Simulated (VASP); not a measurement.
Here is a VASP 6.6.1 calculation.

Contents of POSCAR:

```
KLiCl2
1.0
    1.9059611226      1.1004071672      6.8179679529
   -1.9059611226      1.1004071672      6.8179679529
    0.0000000000     -2.2008143344      6.8179679529
Li K Cl
1 1 2
Direct
    1.0000000000      0.0000000000      0.0000000000
    0.5000000000      0.5000000000      0.5000000000
    0.2660051187      0.2660051187      0.2660051187
    0.7339948813      0.7339948813      0.7339948813
```

The input INCAR.step1:

```
SYSTEM = KLiCl2
PREC = Accurate
ENCUT = 830
ISMEAR = 0
SIGMA = 0.01
LREAL = .FALSE.
LASPH = .TRUE.
NELM = 120
NBANDS = 21
GGA = PE
ALGO = Normal
EDIFF = 1E-5
LWAVE = .TRUE.
LCHARG = .FALSE.
GGA_COMPAT = .FALSE.
```

Contents of INCAR.step2:

```
SYSTEM = KLiCl2
PREC = Accurate
ENCUT = 830
EDIFF = 1E-6
ISMEAR = 0
SIGMA = 0.01
LREAL = .FALSE.
LASPH = .TRUE.
NELM = 120
ALGO = Normal
ISIF = 2
LWAVE = .FALSE.
LCHARG = .TRUE.
METAGGA = R2SCAN
LMIXTAU = .TRUE.
LELF = .TRUE.
LVHAR = .TRUE.
NBANDS = 21
ISTART = 1
GGA_COMPAT = .FALSE.
```

KPOINTS

```
regular mesh
0
G
  8 8 8
  0 0 0
```

Potentials or basis: VASP PAW PBE potentials, release 64 (Li_sv, K_sv, Cl).

Run with:

```sh
$ cat potpaw_PBE.64/Li_sv/POTCAR potpaw_PBE.64/K_sv/POTCAR potpaw_PBE.64/Cl/POTCAR > POTCAR
$ cp INCAR.step1 INCAR
$ mpirun -np 1 vasp_std > vasp.out
$ cp INCAR.step2 INCAR
$ mpirun -np 1 vasp_std > vasp.out
```

(1) Predict the pressure.

(2) What does it give for the largest force?

(3) What does it give for the band gap on the k mesh?

Answers

(1) 2.2 GPa.

(2) 0.035 eV/Å.

(3) 6.16 eV.

Caveat: the cell differs from its parent crystal (biaxial xy strain -4.2%); the PAW data sets were made with another functional, which shifts forces and pressure a little.

Cost: the r2SCAN single point behind this (4 atoms in its input) took 48 min on one MPI rank of Intel Xeon Platinum 8488C (Sapphire Rapids). The host was shared with other jobs.
